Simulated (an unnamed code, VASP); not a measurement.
# Y: VASP beside the unnamed code

```xyz
2
Lattice="1.7898 1.0333 5.8338 -1.7898 1.0333 5.8338 0.0000 -2.0667 5.8338" Properties=species:S:1:pos:R:3 pbc="T T T"
Y     0.0000    0.0000    4.3754
Y     0.0000    0.0000   13.1260
```

Alike in both runs: functional PBE; k mesh 6 × 6 × 6; occupations gaussian, width 0.1 eV; no spin polarisation.

The unnamed code relaxed the structure, and its values are those at the end. VASP's run is a single point on that final structure, the one shown.

|  | VASP | unnamed code |
| --- | --- | --- |
| version | VASP 6.6.1 | unnamed code |
| potentials or method | VASP PAW PBE potentials, release 64 (Y_sv) | scalar-relativistic, plane waves, PAW |
| plane-wave cutoff (eV) | 500 | 420 |
| valence electrons in the cell | 22 | 22 |

|  | VASP | unnamed code | unnamed code less VASP |
| --- | --- | --- | --- |
| gap on the k mesh at the Fermi level (eV) | none | none | - |
| pressure (GPa) | -0.1 | 0.0 | +0.12 |

A gap of «none» marks a metal or a gap that the smearing closes. With one functional, cell and mesh, what is left measures potentials, basis and numerics.
